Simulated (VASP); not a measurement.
# Zr (Fd-3m) in VASP: a series of runs, part 2 of 3

VASP 6.6.1. Earlier steps stand in the parts before.

## 3. Electric field gradients, PBE (volume scaled by 1.04)

Input file INCAR:

```
SYSTEM = Zr
PREC = Accurate
ENCUT = 400
EDIFF = 1E-8
ISMEAR = -1
SIGMA = 0.05
LREAL = .FALSE.
LASPH = .TRUE.
NELM = 120
ALGO = Normal
ISIF = 2
LWAVE = .FALSE.
LCHARG = .FALSE.
GGA = PE
LEFG = .TRUE.
NBANDS = 19
GGA_COMPAT = .FALSE.
```

Input file KPOINTS:

```
Automatic mesh
0
G
  10 10 10
  0 0 0
```

Input file POSCAR:

```
Zr
1.0
    0.0000000000      3.1799522930      3.1799522930
    3.1799522930      0.0000000000      3.1799522930
    3.1799522930      3.1799522930      0.0000000000
Zr
2
Direct
    0.0000000000      0.0000000000      0.0000000000
    0.2500000000      0.2500000000      0.2500000000
```

Potentials or basis: VASP PAW PBE potentials, release 64 (Zr_sv).

Launch:

```
> cat potpaw_PBE.64/Zr_sv/POTCAR > POTCAR
> mpirun -np 1 vasp_std > vasp.out
```

OUTCAR:

```text
SYSTEM = Zr
   PREC = Accurate
   ENCUT = 400
   EDIFF = 1E-8
   ISMEAR = -1
   LREAL = .FALSE.
   LASPH = .TRUE.
   NELM = 120
   ISIF = 2
   GGA = PE

 ion  position               nearest neighbor table
   1  0.000  0.000  0.000-   2 2.75   2 2.75   2 2.75   2 2.75
   2  0.250  0.250  0.250-   1 2.75   1 2.75   1 2.75   1 2.75

  LATTYP: Found a face centered cubic cell.
 ALAT       =     6.3599045860

  Lattice vectors:

 A1 = (   0.0000000000,   3.1799522930,   3.1799522930)
 A2 = (   3.1799522930,   0.0000000000,   3.1799522930)
 A3 = (   3.1799522930,   3.1799522930,   0.0000000000)

Analysis of symmetry for initial positions (statically):
=====================================================================
 Subroutine PRICEL returns:
 Original cell was already a primitive cell.

 Routine SETGRP: Setting up the symmetry group for a
 face centered cubic supercell.

 Subroutine GETGRP returns: Found 48 space group operations
 (whereof 24 operations were pure point group operations)
 out of a pool of 48 trial point group operations.

The static configuration has the point symmetry T_d .
 The point group associated with its full space group is O_h .

Analysis of symmetry for dynamics (positions and initial velocities):
=====================================================================
 Subroutine PRICEL returns:
 Original cell was already a primitive cell.

 Routine SETGRP: Setting up the symmetry group for a
 face centered cubic supercell.

 Subroutine GETGRP returns: Found 48 space group operations
 (whereof 24 operations were pure point group operations)
 out of a pool of 48 trial point group operations.
[... 158 lines left out ...]
  band No.  band energies     occupation
      1     -43.6476      2.00000
      2     -43.1523      2.00000
      3     -21.9644      2.00000
      4     -21.9644      2.00000
      5     -21.9644      2.00000
      6     -21.0726      2.00000
[... 505 lines left out ...]
      6     -21.3189      2.00000
[... 11 lines left out ...]
     18       8.6207      0.00000
     19      10.5125      0.00000

 [... further k-points ...]

------------------------ aborting loop because EDIFF is reached ----------------------------------------

  FORCE on cell =-STRESS in cart. coord.  units (eV):
  Direction    XX          YY          ZZ          XY          YZ          ZX
  --------------------------------------------------------------------------------------
  -------------------------------------------------------------------------------------
  Total       -0.5938740     -0.5938740     -0.5938740     -0.0000000      0.0000000     -0.0000000
  in kB      -14.7949360    -14.7949360    -14.7949360     -0.0000000      0.0000000     -0.0000000
  external PRESSURE =     -14.7949360 kB  Pullay stress =       0.0000000 kB

 VOLUME and BASIS-vectors are now :
 -----------------------------------------------------------------------------
  energy-cutoff  :      400.00
  volume of cell :       64.31
      direct lattice vectors                 reciprocal lattice vectors
     0.000000000  3.179952293  3.179952293    -0.157235063  0.157235063  0.157235063
     3.179952293  0.000000000  3.179952293     0.157235063 -0.157235063  0.157235063
     3.179952293  3.179952293  0.000000000     0.157235063  0.157235063 -0.157235063

 POSITION                                       TOTAL-FORCE (eV/Angst)
 -----------------------------------------------------------------------------------
      0.00000      0.00000      0.00000         0.000000      0.000000     -0.000000
      1.58998      1.58998      1.58998        -0.000000     -0.000000      0.000000
 -----------------------------------------------------------------------------------
    total drift:                                0.000000     -0.000000      0.000000

  FREE ENERGIE OF THE ION-ELECTRON SYSTEM (eV)
  ---------------------------------------------------
  free  energy   TOTEN  =       -12.2398878705 eV

  energy  without entropy=      -12.1952693720  energy(sigma->0) =      -12.21757862

 Electric field gradients (V/A^2)
---------------------------------------------------------------------
 ion       V_xx      V_yy      V_zz      V_xy      V_xz      V_yz
---------------------------------------------------------------------
   1       0.000     0.000    -0.000     0.000     0.000     0.000
   2       0.000     0.000    -0.000     0.000     0.000     0.000
---------------------------------------------------------------------

 Electric field gradients after diagonalization (V/A^2)
 (convention: |V_zz| > |V_xx| > |V_yy|)
----------------------------------------------------------------------
 ion       V_xx      V_yy      V_zz     asymmetry (V_yy - V_xx)/ V_zz
----------------------------------------------------------------------
   1      -0.000    -0.000     0.000       0.000
   2      -0.000    -0.000     0.000       0.000
----------------------------------------------------------------------

           NMR quadrupolar parameters

 Cq : quadrupolar parameter    Cq=e*Q*V_zz/h
 eta: asymmetry parameters     (V_yy - V_xx)/ V_zz
 Q  : nuclear electric quadrupole moment in mb (millibarn)
----------------------------------------------------------------------
 ion       Cq(MHz)       eta       Q (mb)
----------------------------------------------------------------------
   1       0.000       0.000       1.000
   2       0.000       0.000       1.000
----------------------------------------------------------------------
```

OSZICAR:

```text
N       E                     dE             d eps       ncg     rms          rms(c)
DAV:   1     0.189410436694E+03    0.18941E+03   -0.11369E+04  1802   0.100E+03
DAV:   2    -0.462133941598E+00   -0.18987E+03   -0.18709E+03  2171   0.317E+02
DAV:   3    -0.121901796758E+02   -0.11728E+02   -0.11254E+02  3283   0.558E+01
DAV:   4    -0.124802118229E+02   -0.29003E+00   -0.28885E+00  2228   0.863E+00
DAV:   5    -0.124861892421E+02   -0.59774E-02   -0.59734E-02  2530   0.107E+00    0.110E+01
DAV:   6    -0.122204494478E+02    0.26574E+00   -0.83935E-01  2025   0.512E+00    0.472E+00
DAV:   7    -0.122330751099E+02   -0.12626E-01   -0.26046E-01  3036   0.260E+00    0.143E+00
DAV:   8    -0.122405990309E+02   -0.75239E-02   -0.46036E-02  2258   0.162E+00    0.232E-01
DAV:   9    -0.122398749476E+02    0.72408E-03   -0.57525E-03  2145   0.479E-01    0.427E-02
DAV:  10    -0.122398871690E+02   -0.12221E-04   -0.94295E-05  2414   0.652E-02    0.657E-03
DAV:  11    -0.122398889005E+02   -0.17315E-05   -0.70030E-06  2599   0.167E-02    0.854E-03
DAV:  12    -0.122398876150E+02    0.12855E-05   -0.10278E-06  2034   0.103E-02    0.103E-03
DAV:  13    -0.122398877088E+02   -0.93830E-07   -0.63991E-08  2779   0.118E-03    0.592E-04
DAV:  14    -0.122398878740E+02   -0.16512E-06   -0.10460E-08  1207   0.874E-04    0.133E-04
DAV:  15    -0.122398878705E+02    0.34647E-08   -0.10425E-09  1175   0.271E-04
   1 F= -.12239888E+02 E0= -.12217579E+02  d E =-.446185E-01
```

It took 2.1 min on 1 thread of Intel Xeon 8259CL, shared host; peak memory 0.18 GiB.

Results:

| Quantity | Value |
| --- | --- |
| Free energy | -12.2399 eV |
| Pressure | -1.5 GPa |
| Band gap on the k mesh | zero (band 12 reaches 5.32 eV, above the bottom of band 13 at 5.14 eV) |

Levels at points of the mesh, in eV from the Fermi level:
| k point | band 10 | band 11 | band 12 | band 13 | band 14 | band 15 |
| --- | --- | --- | --- | --- | --- | --- |
| (0.00, 0.00, 0.00) | -0.75 | -0.75 | -0.02 | -0.02 | -0.02 | 2.02 |
| (0.50, 0.00, 0.00) | -1.01 | -0.65 | -0.65 | -0.12 | -0.12 | 0.60 |
| (0.50, 0.50, 0.00) | -1.66 | -0.05 | -0.05 | 0.18 | 0.18 | 1.69 |

Caveat: without QUAD_EFG the Cq values of the log hold for a quadrupole moment of 1 mb, not for the nuclei.

## 4. Electric field gradients, PBE (volume scaled by 0.96)

Input file INCAR:

```
SYSTEM = Zr
PREC     = Accurate       ! precision mode
ENCUT    = 520            ! plane-wave cutoff, eV
EDIFF    = 1E-8           ! SCF threshold, eV
ISMEAR   = -1             ! smearing method
SIGMA    = 0.05           ! smearing width, eV
LREAL    = .FALSE.        ! projectors in reciprocal space
LASPH    = .TRUE.         ! aspherical terms in the spheres
NELM     = 100            ! most SCF steps
ALGO     = Normal         ! electronic algorithm
ISIF     = 2              ! what is computed and relaxed
LWAVE    = .FALSE.        ! write WAVECAR
LCHARG   = .FALSE.        ! write CHGCAR
GGA      = PE             ! functional
LEFG     = .TRUE.       
NBANDS   = 19             ! bands
```

KPOINTS is that of step 3.

Input file POSCAR:

```
Zr
1.0
    0.0000000000      3.0962301534      3.0962301534
    3.0962301534      0.0000000000      3.0962301534
    3.0962301534      3.0962301534      0.0000000000
Zr
2
Direct
    0.0000000000      0.0000000000      0.0000000000
    0.2500000000      0.2500000000      0.2500000000
```

Potentials or basis: VASP PAW PBE potentials, release 64 (Zr_sv).

Launch:

```
> cat potpaw_PBE.64/Zr_sv/POTCAR > POTCAR
> mpirun -np 1 vasp_std > vasp.out
```

OUTCAR:

```text
SYSTEM = Zr
   PREC = Accurate
   ENCUT = 520
   EDIFF = 1E-8
   ISMEAR = -1
   LREAL = .FALSE.
   LASPH = .TRUE.
   NELM = 100
   ISIF = 2
   GGA = PE

 ion  position               nearest neighbor table
   1  0.000  0.000  0.000-   2 2.68   2 2.68   2 2.68   2 2.68
   2  0.250  0.250  0.250-   1 2.68   1 2.68   1 2.68   1 2.68

  LATTYP: Found a face centered cubic cell.
 ALAT       =     6.1924603068

  Lattice vectors:

 A1 = (   0.0000000000,   3.0962301534,   3.0962301534)
 A2 = (   3.0962301534,   0.0000000000,   3.0962301534)
 A3 = (   3.0962301534,   3.0962301534,   0.0000000000)

Analysis of symmetry for initial positions (statically):
=====================================================================
 Subroutine PRICEL returns:
 Original cell was already a primitive cell.

 Routine SETGRP: Setting up the symmetry group for a
 face centered cubic supercell.

 Subroutine GETGRP returns: Found 48 space group operations
 (whereof 24 operations were pure point group operations)
 out of a pool of 48 trial point group operations.

The static configuration has the point symmetry T_d .
 The point group associated with its full space group is O_h .

Analysis of symmetry for dynamics (positions and initial velocities):
=====================================================================
 Subroutine PRICEL returns:
 Original cell was already a primitive cell.

 Routine SETGRP: Setting up the symmetry group for a
 face centered cubic supercell.

 Subroutine GETGRP returns: Found 48 space group operations
 (whereof 24 operations were pure point group operations)
 out of a pool of 48 trial point group operations.

The dynamic configuration has the point symmetry T_d .
 The point group associated with its full space group is O_h .

 Subroutine INISYM returns: Found 48 space group operations
 (whereof 24 operations are pure point group operations),
 and found     1 'primitive' translations

----------------------------------------------------------------------------------------

                                     Primitive cell

  volume of cell :      59.3649

  direct lattice vectors                    reciprocal lattice vectors
     0.000000000  3.096230153  3.096230153    -0.161486703  0.161486703  0.161486703
     3.096230153  0.000000000  3.096230153     0.161486703 -0.161486703  0.161486703
     3.096230153  3.096230153  0.000000000     0.161486703  0.161486703 -0.161486703

  length of vectors
     4.378730675  4.378730675  4.378730675     0.279703175  0.279703175  0.279703175

  position of ions in fractional coordinates (direct lattice)
     0.000000000  0.000000000  0.000000000
     0.250000000  0.250000000  0.250000000

  ion indices of the primitive-cell ions
   primitive index   ion index
                 1           1
                 2           2

----------------------------------------------------------------------------------------

 KPOINTS: Automatic mesh

Automatic generation of k-mesh.
 Grid dimensions read from file:
 generate k-points for:   10   10   10

[... 70 lines left out ...]
   ISYM   =      2    0-nonsym 1-usesym 2-fastsym
   POTIM  = 0.5000    time-step for ionic-motion
   TEBEG  =    0.0;   TEEND  =   0.0 temperature during run
   PSTRESS=    0.0 pullay stress
   NELECT =      24.0000    total number of electrons
   NUPDOWN=      -1.0000    fix difference up-down
   EMIN   =  10.00;   EMAX   =-10.00  energy-range for DOS
   EFERMI =   0.00;   METHOD = LEGACY
   ISMEAR =    -1;   SIGMA  =   0.05  broadening in eV -4-tet -1-fermi 0-gaus
   EFERMI_NEDOS =   21; number of points for ismear=-14 and -15
   IALGO  =     38    algorithm
   IMIX   =      4    mixing-type and parameters
     AMIX     =   0.40;   BMIX     =  1.00
     AMIX_MAG =   1.60;   BMIX_MAG =  1.00
  volume/ion in A,a.u.               =      29.68       200.31
  Fermi-wavevector in a.u.,A,eV,Ry     =   1.210511  2.287534 19.937113  1.465336
  Thomas-Fermi vector in A             =   2.346055
   LORBIT       =      0    0 simple, 1 ext, 2 COOP (PROOUT), +10 PAW based schemes
   GGA     = PE    functional components
   LHFCALC =     F    Hartree Fock is set to
   AEXX    =    0.0000 exact exchange contribution
   IVDW    =     0    specifies the selected vdW correction
   LEPSILON=     F    determine dielectric tensor
   LRPA    =     F    only Hartree local field effects (RPA)
 non-spin polarized calculation
  energy-cutoff  :      520.00
  volume of cell :       59.36
 maximum number of plane-waves:      1639
 NGX is ok and might be reduce to    36
   NGX = 17   NGY = 17   NGZ = 17

 number of electron      24.0000000 magnetization

 Free energy of the ion-electron system (eV)
  ---------------------------------------------------
  ext. energy  EPLUGINS =         0.00000000
  ---------------------------------------------------
  free energy    TOTEN  =       -12.23669401 eV

  energy without entropy =      -12.19740557  energy(sigma->0) =      -12.21704979

 E-fermi :   5.9384     XC(G=0):  -9.7025

 val. band max:        5.9338134847   @ k =  -0.4000   0.4000   0.0000
 cond. band min:       5.9427363344   @ k =  -0.3000   0.5000   0.2000
 fundamental gap:      0.0089228497
 Fermi energy:         5.9383911485

 k-point     1 :       0.0000    0.0000    0.0000
  band No.  band energies     occupation
      1     -42.9654      2.00000
      2     -42.3166      2.00000
      3     -21.3295      2.00000
      4     -21.3295      2.00000
      5     -21.3295      2.00000
      6     -20.2466      2.00000
[... 505 lines left out ...]
      6     -20.5444      2.00000
[... 11 lines left out ...]
     18       9.5386      0.00000
     19      11.6128      0.00000

 [... further k-points ...]

------------------------ aborting loop because EDIFF is reached ----------------------------------------

  FORCE on cell =-STRESS in cart. coord.  units (eV):
  Direction    XX          YY          ZZ          XY          YZ          ZX
  --------------------------------------------------------------------------------------
  -------------------------------------------------------------------------------------
  Total        0.6431153      0.6431153      0.6431153      0.0000000      0.0000000      0.0000000
  in kB       17.3568019     17.3568019     17.3568019      0.0000000      0.0000000      0.0000000
  external PRESSURE =      17.3568019 kB  Pullay stress =       0.0000000 kB

 VOLUME and BASIS-vectors are now :
 -----------------------------------------------------------------------------
  energy-cutoff  :      520.00
  volume of cell :       59.36
      direct lattice vectors                 reciprocal lattice vectors
     0.000000000  3.096230153  3.096230153    -0.161486703  0.161486703  0.161486703
     3.096230153  0.000000000  3.096230153     0.161486703 -0.161486703  0.161486703
     3.096230153  3.096230153  0.000000000     0.161486703  0.161486703 -0.161486703

 POSITION                                       TOTAL-FORCE (eV/Angst)
 -----------------------------------------------------------------------------------
      0.00000      0.00000      0.00000        -0.000000     -0.000000     -0.000000
      1.54812      1.54812      1.54812         0.000000      0.000000      0.000000
 -----------------------------------------------------------------------------------
    total drift:                                0.000000      0.000000      0.000000

  FREE ENERGIE OF THE ION-ELECTRON SYSTEM (eV)
  ---------------------------------------------------
  free  energy   TOTEN  =       -12.2366940099 eV

  energy  without entropy=      -12.1974055748  energy(sigma->0) =      -12.21704979

 Electric field gradients (V/A^2)
---------------------------------------------------------------------
 ion       V_xx      V_yy      V_zz      V_xy      V_xz      V_yz
---------------------------------------------------------------------
   1       0.000     0.000    -0.000    -0.000    -0.000    -0.000
   2       0.000     0.000     0.000    -0.000    -0.000    -0.000
---------------------------------------------------------------------

 Electric field gradients after diagonalization (V/A^2)
 (convention: |V_zz| > |V_xx| > |V_yy|)
----------------------------------------------------------------------
 ion       V_xx      V_yy      V_zz     asymmetry (V_yy - V_xx)/ V_zz
----------------------------------------------------------------------
   1       0.000     0.000    -0.000       0.000
   2       0.000     0.000    -0.000       0.000
----------------------------------------------------------------------

           NMR quadrupolar parameters

 Cq : quadrupolar parameter    Cq=e*Q*V_zz/h
 eta: asymmetry parameters     (V_yy - V_xx)/ V_zz
 Q  : nuclear electric quadrupole moment in mb (millibarn)
----------------------------------------------------------------------
 ion       Cq(MHz)       eta       Q (mb)
----------------------------------------------------------------------
   1      -0.000       0.000       1.000
   2      -0.000       0.000       1.000
----------------------------------------------------------------------
```

Wall time 72 s (1 thread of Intel Xeon 6975P-C, shared host); peak memory 0.22 GiB.

What came out:

* Free energy: -12.2367 eV
* Pressure: 1.7 GPa
* Band gap on the k mesh: zero (band 12 reaches 6.01 eV, above the bottom of band 13 at 5.77 eV)

Caveat: without QUAD_EFG the Cq values of the log hold for a quadrupole moment of 1 mb, not for the nuclei.

(Continued in part 3 of 3.)
